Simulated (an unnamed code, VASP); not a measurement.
**SnO2: VASP beside the unnamed code**

```
Sn O
1.0
     5.43503    0.00000    0.00000
    -2.71751    4.70687    0.00000
     0.00000    0.00000    5.94657
Sn O
3 6
Direct
  0.00000 0.50000 0.33333
  0.50000 0.50000 0.66667
  0.50000 0.00000 0.00000
  0.58451 0.79225 0.83333
  0.79225 0.58451 0.50000
  0.79225 0.20775 0.16667
  0.41549 0.20775 0.83333
  0.20775 0.41549 0.50000
  0.20775 0.79225 0.16667
```

Alike in both runs: task relaxation of cell and atoms; functional PBEsol; k mesh 6 × 6 × 4; occupations gaussian, width 0.1 eV; no spin polarisation.

|  | VASP | unnamed code |
| --- | --- | --- |
| version | VASP 6.6.1 | unnamed code |
| potentials or method | VASP PAW PBE potentials, release 64 (Sn_d, O) | scalar-relativistic, plane waves, PAW |
| plane-wave cutoff (eV) | 600 | 420 |
| valence electrons in the cell | 78 | 78 |

|  | VASP | unnamed code | unnamed code less VASP |
| --- | --- | --- | --- |
| gap on the k mesh at the Fermi level, each at its own relaxed structure (eV) | 1.94 | 1.95 | +0.011 |
| relaxed volume (Å³/atom) | 22.77 | 22.72 | -0.052 |
| relaxed length of the cell vector where the two differ most in proportion (Å) | 6.564 | 6.594 | +0.0297 |

VASP's potentials were made for PBE, not for PBEsol.

Noted on VASP's run: the volume moved by over 15 %.

How long it took:

- unnamed code: 78 s of wall time on 2 threads of an Arm Neoverse V1, started by `dft run input.yaml --threads 2 --pin off --max-ram 5120MiB --backend cpu --events-out ev --progress --plain --runs-dir out`.

Each time is that of a single run on a shared host, so it is rough. The unnamed code's time covers its whole relaxation, of 9 steps. The unnamed code was a development build.
